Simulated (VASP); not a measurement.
# ZnSe in VASP: settings compared

ZnSe is run at these levels: PBE, LDA; tasks: single point.

Program: VASP 6.6.1. These are calculated values, not measurements. Logs are shortened: lines on timing, memory, paths and dates and some standing lists are left out, and cuts for length are marked.

## 1. The cell of the first run

The structure is orthorhombic, space group Imm2 (No. 44). The conventional cell has a = 4.008 Å, b = 4.008 Å, c = 5.668 Å, α = 90.00°, β = 90.00°, γ = 90.00°. Within 3.2 Å of Zn (site symmetry mm2) lie 4 Se at 2.40 to 2.51 Å. Within 3.2 Å of Se (site symmetry mm2) lie 4 Zn at 2.40 to 2.51 Å.

## 2. Single point, PBE (one atom moved)

File INCAR:

```
PREC = Accurate ; ENCUT = 500
EDIFF = 1E-6 ; ISMEAR = 0
SIGMA = 0.02 ; LREAL = F
LASPH = T ; NELM = 120
ALGO = Normal ; ISIF = 2
LWAVE = F ; LCHARG = F
GGA = PE ; NBANDS = 16
GGA_COMPAT = F
```

File KPOINTS:

```
regular mesh
0
Gamma
  8 8 8
```

File POSCAR:

```
ZnSe
1.0
    0.0000000000      2.8338000000      2.8338000000
    2.8338000000      0.0000000000      2.8338000000
    2.8338000000      2.8338000000      0.0000000000
Zn Se
1 1
Direct
    0.0158797375      0.0158797375     -0.0158797375
    0.7500000000      0.7500000000      0.7500000000
```

Potentials or basis: VASP PAW PBE potentials, release 64 (Zn, Se).

Run with:

```console
$ cat potpaw_PBE.64/Zn/POTCAR potpaw_PBE.64/Se/POTCAR > POTCAR
$ mpirun -np 1 vasp_std > vasp.out
```

OUTCAR:

```text
PREC = Accurate
   ENCUT = 500
   EDIFF = 1E-6
   ISMEAR = 0
   LREAL = F
   LASPH = T
   NELM = 120
   ISIF = 2
   GGA = PE

 ion  position               nearest neighbor table
   1  0.016  0.016  0.984-   2 2.40   2 2.40   2 2.51   2 2.51
   2  0.750  0.750  0.750-   1 2.40   1 2.40   1 2.51   1 2.51

  LATTYP: Found a face centered cubic cell.
 ALAT       =     5.6676000000

  Lattice vectors:

 A1 = (   0.0000000000,   2.8338000000,   2.8338000000)
 A2 = (   2.8338000000,   0.0000000000,   2.8338000000)
 A3 = (   2.8338000000,   2.8338000000,   0.0000000000)

Analysis of symmetry for initial positions (statically):
=====================================================================
 Subroutine PRICEL returns:
 Original cell was already a primitive cell.

 Routine SETGRP: Setting up the symmetry group for a
 face centered cubic supercell.

 Subroutine GETGRP returns: Found  4 space group operations
 (whereof  4 operations were pure point group operations)
 out of a pool of 48 trial point group operations.

The static configuration has the point symmetry C_2v.

Analysis of symmetry for dynamics (positions and initial velocities):
=====================================================================
 Subroutine PRICEL returns:
 Original cell was already a primitive cell.

 Routine SETGRP: Setting up the symmetry group for a
 face centered cubic supercell.

 Subroutine GETGRP returns: Found  4 space group operations
 (whereof  4 operations were pure point group operations)
 out of a pool of 48 trial point group operations.

The dynamic configuration has the point symmetry C_2v.

 Subroutine INISYM returns: Found  4 space group operations
 (whereof  4 operations are pure point group operations),
 and found     1 'primitive' translations

----------------------------------------------------------------------------------------

                                     Primitive cell

  volume of cell :      45.5132

  direct lattice vectors                    reciprocal lattice vectors
     0.000000000  2.833800000  2.833800000    -0.176441527  0.176441527  0.176441527
     2.833800000  0.000000000  2.833800000     0.176441527 -0.176441527  0.176441527
     2.833800000  2.833800000  0.000000000     0.176441527  0.176441527 -0.176441527

  length of vectors
     4.007598393  4.007598393  4.007598393     0.305605690  0.305605690  0.305605690

  position of ions in fractional coordinates (direct lattice)
     0.015879738  0.015879738  0.984120262
     0.750000000  0.750000000  0.750000000

  ion indices of the primitive-cell ions
   primitive index   ion index
                 1           1
                 2           2

----------------------------------------------------------------------------------------

 KPOINTS: regular mesh

Automatic generation of k-mesh.
 Grid dimensions read from file:
 generate k-points for:    8    8    8

 Generating k-lattice:

  Cartesian coordinates                     Fractional coordinates (reciprocal lattice)
    -0.022055191  0.022055191  0.022055191     0.125000000  0.000000000  0.000000000
     0.022055191 -0.022055191  0.022055191     0.000000000  0.125000000  0.000000000
     0.022055191  0.022055191 -0.022055191     0.000000000  0.000000000  0.125000000

  Length of vectors
     0.038200711  0.038200711  0.038200711

  Shift w.r.t. Gamma in fractional coordinates (k-lattice)
     0.000000000  0.000000000  0.000000000

 Subroutine IBZKPT returns following result:
 ===========================================

 Found     95 irreducible k-points:

 Following reciprocal coordinates:
            Coordinates               Weight
  0.000000  0.000000  0.000000      1.000000
  0.125000  0.000000  0.000000      4.000000
  0.000000  0.000000  0.125000      4.000000
  0.250000  0.000000  0.000000      4.000000
  0.000000  0.000000  0.250000      4.000000
  0.375000  0.000000  0.000000      4.000000
[... 16 lines left out ...]
  0.125000  0.125000 -0.375000      4.000000
 -0.375000  0.125000  0.000000      4.000000
 [... further k-points ...]
   k-points           NKPTS =     95   k-points in BZ     NKDIM =     95   number of bands    NBANDS=     16
   number of dos      NEDOS =    301   number of ions     NIONS =      2
   total plane-waves  NPLWV =  27000
   dimension x,y,z NGX =    30 NGY =   30 NGZ =   30
   dimension x,y,z NGXF=    60 NGYF=   60 NGZF=   60
   ions per type =               1   1
   NGX,Y,Z   is equivalent  to a cutoff of  12.44, 12.44, 12.44 a.u.
   NGXF,Y,Z  is equivalent  to a cutoff of  24.89, 24.89, 24.89 a.u.
 SYSTEM =  unknown system
   PREC   = accura    normal or accurate (medium, high low for compatibility)
   ISTART =      0    job   : 0-new  1-cont  2-samecut
   ICHARG =      2    charge: 1-file 2-atom 10-const
   ISPIN  =      1    spin polarized calculation?
   LNONCOLLINEAR =      F non collinear calculations
   LSORBIT =      F    spin-orbit coupling
   LASPH  =      T    aspherical Exc in radial PAW
   ENCUT  =  500.0 eV  36.75 Ry    6.06 a.u.   7.31  7.31  7.31*2*pi/ulx,y,z
   NELM   =    120;   NELMIN=  2; NELMDL= -5     # of ELM steps
   EDIFF  = 0.1E-05   stopping-criterion for ELM
   LREAL  =      F    real-space projection
   EDIFFG = 0.1E-04   stopping-criterion for IOM
   NSW    =      0    number of steps for IOM
   IBRION =     -1    ionic relax: 0-MD 1-quasi-New 2-CG
   NFREE  =      0    steps in history (QN), initial steepest desc. (CG)
   ISIF   =      2    stress and relaxation
   ISYM   =      2    0-nonsym 1-usesym 2-fastsym
   POTIM  = 0.5000    time-step for ionic-motion
   TEBEG  =    0.0;   TEEND  =   0.0 temperature during run
   PSTRESS=    0.0 pullay stress
   NELECT =      18.0000    total number of electrons
   NUPDOWN=      -1.0000    fix difference up-down
   EMIN   =  10.00;   EMAX   =-10.00  energy-range for DOS
   EFERMI =   0.00;   METHOD = LEGACY
   ISMEAR =     0;   SIGMA  =   0.02  broadening in eV -4-tet -1-fermi 0-gaus
   EFERMI_NEDOS =   21; number of points for ismear=-14 and -15
   IALGO  =     38    algorithm
   IMIX   =      4    mixing-type and parameters
     AMIX     =   0.40;   BMIX     =  1.00
     AMIX_MAG =   1.60;   BMIX_MAG =  1.00
  volume/ion in A,a.u.               =      22.76       153.57
  Fermi-wavevector in a.u.,A,eV,Ry     =   1.201673  2.270834 19.647073  1.444019
  Thomas-Fermi vector in A             =   2.337476
   LORBIT       =      0    0 simple, 1 ext, 2 COOP (PROOUT), +10 PAW based schemes
   GGA     = PE    functional components
   LHFCALC =     F    Hartree Fock is set to
   AEXX    =    0.0000 exact exchange contribution
   IVDW    =     0    specifies the selected vdW correction
   LEPSILON=     F    determine dielectric tensor
   LRPA    =     F    only Hartree local field effects (RPA)
 non-spin polarized calculation
 Gauss-broadening in eV      SIGMA  =   0.02
  energy-cutoff  :      500.00
  volume of cell :       45.51
 maximum number of plane-waves:      1174
 NGX is ok and might be reduce to    30
   NGX = 15   NGY = 15   NGZ = 15

 number of electron      18.0000011 magnetization

 Free energy of the ion-electron system (eV)
  ---------------------------------------------------
  ext. energy  EPLUGINS =         0.00000000
  ---------------------------------------------------
  free energy    TOTEN  =        -5.99695923 eV

  energy without entropy =       -5.99695923  energy(sigma->0) =       -5.99695923

 E-fermi :   1.8173     XC(G=0):  -9.3215

 val. band max:        1.7000725662   @ k =   0.0000   0.0000   0.0000
 cond. band min:       2.9082184688   @ k =   0.0000   0.0000   0.0000
 fundamental gap:      1.2081459027
 Fermi energy:         1.8172590030

 k-point     1 :       0.0000    0.0000    0.0000
  band No.  band energies     occupation
      1     -11.6529      2.00000
      2      -4.9962      2.00000
      3      -4.9465      2.00000
      4      -4.8969      2.00000
      5      -4.5773      2.00000
      6      -4.5750      2.00000
[... 8 lines left out ...]
     15      13.0656      0.00000
     16      13.0730      0.00000

 k-point     2 :       0.1250    0.0000    0.0000
  band No.  band energies     occupation
      1     -11.5504      2.00000
      2      -4.9883      2.00000
      3      -4.9280      2.00000
      4      -4.8818      2.00000
      5      -4.5790      2.00000
      6      -4.5776      2.00000
[... 8 lines left out ...]
     15      12.2546      0.00000
     16      12.4298      0.00000

 k-point     3 :       0.0000    0.0000    0.1250
  band No.  band energies     occupation
      1     -11.5542      2.00000
      2      -4.9801      2.00000
      3      -4.9373      2.00000
      4      -4.8868      2.00000
      5      -4.5783      2.00000
      6      -4.5750      2.00000
[... 8 lines left out ...]
     15      12.3218      0.00000
     16      12.4582      0.00000

 k-point     4 :       0.2500    0.0000    0.0000
  band No.  band energies     occupation
      1     -11.2837      2.00000
      2      -4.9426      2.00000
      3      -4.8736      2.00000
      4      -4.8499      2.00000
      5      -4.5797      2.00000
      6      -4.5772      2.00000
[... 8 lines left out ...]
     15      12.0450      0.00000
     16      12.3601      0.00000
[... 324 lines left out ...]
 k-point    22 :       0.1250    0.0000    0.5000
  band No.  band energies     occupation
      1     -10.8448      2.00000
      2      -4.8967      2.00000
      3      -4.8539      2.00000
      4      -4.6071      2.00000
      5      -4.5512      2.00000
      6      -4.4178      2.00000
[... 8 lines left out ...]
     15      14.0051      0.00000
     16      14.8222      0.00000

 k-point    23 :       0.1250    0.1250   -0.3750
  band No.  band energies     occupation
      1     -10.8453      2.00000
      2      -4.8803      2.00000
      3      -4.8773      2.00000
      4      -4.5836      2.00000
      5      -4.5593      2.00000
      6      -4.4214      2.00000
[... 8 lines left out ...]
     15      14.1682      0.00000
     16      14.6448      0.00000

 k-point    24 :      -0.3750    0.1250    0.0000
  band No.  band energies     occupation
      1     -10.8563      2.00000
      2      -4.8379      2.00000
      3      -4.8050      2.00000
      4      -4.6104      2.00000
      5      -4.5714      2.00000
      6      -4.5439      2.00000
[... 8 lines left out ...]
     15      12.8806      0.00000
     16      14.5219      0.00000

 [... further k-points ...]

------------------------ aborting loop because EDIFF is reached ----------------------------------------

  FORCE on cell =-STRESS in cart. coord.  units (eV):
  Direction    XX          YY          ZZ          XY          YZ          ZX
  --------------------------------------------------------------------------------------
  -------------------------------------------------------------------------------------
  Total        0.7493623      0.7493623      0.6860174     -0.5299292      0.0000000      0.0000000
  in kB       26.3793949     26.3793949     24.1495009    -18.6548097      0.0000000      0.0000000
  external PRESSURE =      25.6360969 kB  Pullay stress =       0.0000000 kB

 VOLUME and BASIS-vectors are now :
 -----------------------------------------------------------------------------
  energy-cutoff  :      500.00
  volume of cell :       45.51
      direct lattice vectors                 reciprocal lattice vectors
     0.000000000  2.833800000  2.833800000    -0.176441527  0.176441527  0.176441527
     2.833800000  0.000000000  2.833800000     0.176441527 -0.176441527  0.176441527
     2.833800000  2.833800000  0.000000000     0.176441527  0.176441527 -0.176441527

 POSITION                                       TOTAL-FORCE (eV/Angst)
 -----------------------------------------------------------------------------------
      2.83380      2.83380      0.09000         0.000000      0.000000     -0.510836
      4.25070      4.25070      4.25070        -0.000000     -0.000000      0.510836
 -----------------------------------------------------------------------------------
    total drift:                               -0.000001     -0.000001      0.000390

  FREE ENERGIE OF THE ION-ELECTRON SYSTEM (eV)
  ---------------------------------------------------
  free  energy   TOTEN  =        -5.9969592254 eV

  energy  without entropy=       -5.9969592254  energy(sigma->0) =       -5.99695923
```

Wall time 26 s (1 thread of Intel Xeon 6975P-C (Granite Rapids), shared host); peak memory 0.21 GiB.

What came out:

```
Free energy            : -5.9970 eV
Pressure               : 2.6 GPa
Largest force          : 0.511 eV/Å
Band gap on the k mesh : 1.21 eV, direct
```

Forces in eV/Å, atoms in the order of the input:
```
Zn   0.000  0.000 -0.511
Se   0.000  0.000  0.511
```

Stress tensor (GPa, compression positive):
```
 2.64 -1.87  0.00
-1.87  2.64  0.00
 0.00  0.00  2.41
```

Caveat: the cell differs from its parent crystal (one atom moved).

## 3. Single point, PBE (one atom moved)

File INCAR:

```
SYSTEM = ZnSe
PREC = Accurate ; ENCUT = 500
EDIFF = 1E-6 ; ISMEAR = 0
SIGMA = 0.02 ; LREAL = .False.
LASPH = .True. ; NELM = 120
ALGO = Normal ; ISIF = 2
LWAVE = .False. ; LCHARG = .False.
GGA = PE ; NBANDS = 16
GGA_COMPAT = .False.
```

File KPOINTS:

```
regular mesh
0
Gamma
  8 8 8
  0 0 0
```

Changes to POSCAR since step 2:

```diff
@@ -8,3 +8,3 @@
 Direct
-    0.0158797375      0.0158797375     -0.0158797375
+   -0.0194720870      0.0248041499     -0.0028230644
     0.7500000000      0.7500000000      0.7500000000
```

Potentials or basis: VASP PAW PBE potentials, release 64 (Zn, Se).

Run with:

```console
$ cat potpaw_PBE.64/Zn/POTCAR potpaw_PBE.64/Se/POTCAR > POTCAR
$ mpirun -np 1 vasp_std > vasp.out
```

Run time: 68 s. Hardware: 1 thread of Intel Xeon 6975P-C (Granite Rapids), shared host; peak memory 0.31 GiB.

The run converged. Its results:

* Free energy: -5.9955 eV
* Pressure: 2.6 GPa
* Largest force: 0.567 eV/Å
* Band gap on the k mesh: 1.21 eV, direct

Forces on the atoms (eV/Å):
```
Zn  -0.380  0.384 -0.171
Se   0.380 -0.384  0.171
```

Stress tensor (GPa, compression positive):
```
 2.54 -0.59  1.39
-0.59  2.54 -1.37
 1.39 -1.37  2.64
```

Levels at points of the mesh, in eV from the valence-band top:
| k point | band 5 | band 6 | band 7 | band 8 | band 9 | band 10 | band 11 | band 12 | band 13 | band 14 |
| --- | --- | --- | --- | --- | --- | --- | --- | --- | --- | --- |
| (0.00, 0.00, 0.00) | -6.27 | -6.27 | -0.21 | -0.06 | 0.00 | 1.21 | 5.67 | 5.70 | 5.82 | 9.83 |
| (0.50, 0.00, 0.00) | -6.24 | -6.10 | -5.15 | -1.04 | -0.82 | 2.35 | 6.04 | 6.42 | 8.42 | 10.91 |
| (0.00, 0.50, 0.00) | -6.26 | -6.14 | -5.49 | -1.04 | -0.91 | 2.60 | 6.28 | 6.50 | 8.58 | 10.83 |
| (0.00, 0.00, 0.50) | -6.25 | -6.11 | -5.28 | -1.10 | -0.79 | 2.45 | 6.03 | 6.56 | 8.48 | 10.88 |
| (0.50, 0.50, 0.50) | -6.25 | -6.11 | -5.28 | -1.10 | -0.80 | 2.45 | 6.03 | 6.56 | 8.48 | 10.88 |
| (0.50, 0.50, 0.00) | -6.22 | -6.09 | -4.84 | -2.26 | -2.25 | 2.89 | 3.37 | 10.65 | 11.14 | 11.23 |
| (0.00, 0.50, 0.50) | -6.22 | -6.09 | -4.83 | -2.30 | -2.23 | 2.86 | 3.41 | 10.64 | 11.06 | 11.30 |
| (0.50, 0.00, 0.50) | -6.22 | -6.09 | -4.83 | -2.30 | -2.23 | 2.86 | 3.41 | 10.64 | 11.06 | 11.30 |

Caveat: the cell differs from its parent crystal (one atom moved).

## 4. Single point, LDA

This run uses another cell than the first one, of 23.54 Å³/atom, 1.034 times its volume.

File INCAR:

```
ALGO = Normal
EDIFF = 1E-6
ENCUT = 500
GGA = CA
GGA_COMPAT = False
ISIF = 2
ISMEAR = 0
LASPH = True
LCHARG = True
LELF = True
LREAL = False
LVHAR = True
LWAVE = False
NBANDS = 16
NELM = 120
PREC = Accurate
SIGMA = 0.02
```

File KPOINTS:

```
k-points
0
Gamma
  8 8 8
```

File POSCAR:

```
ZnSe
1.0
    0.0000000000      2.8659201399      2.8659201399
    2.8659201399      0.0000000000      2.8659201399
    2.8659201399      2.8659201399      0.0000000000
Zn Se
1 1
Direct
    0.0000000000      0.0000000000      0.0000000000
    0.7500000000      0.7500000000      0.7500000000
```

Potentials or basis: VASP PAW LDA potentials, release 64 (Zn, Se).

Run with:

```console
$ cat potpaw_LDA.64/Zn/POTCAR potpaw_LDA.64/Se/POTCAR > POTCAR
$ mpirun -np 1 vasp_std > vasp.out
```

Run time: 9.7 s. Hardware: 1 thread of Intel Xeon Platinum 8559C (Emerald Rapids), shared host; peak memory 0.15 GiB.

The run converged. Its results:

```
Free energy            : -7.3113 eV
Pressure               : -4.9 GPa
Band gap on the k mesh : 0.93 eV, direct
```

Levels at points of the mesh, in eV from the valence-band top:
```csv
k point,band 6,band 7,band 8,band 9,band 10,band 11,band 12,band 13
"(0.00, 0.00, 0.00)",-6.23,0.00,0.00,0.00,0.93,5.71,5.71,5.71
"(0.50, 0.00, 0.00)",-6.08,-5.08,-0.83,-0.83,2.31,6.29,6.29,8.25
"(0.50, 0.50, 0.00)",-6.06,-4.68,-2.08,-2.08,2.88,3.32,10.27,10.85
```
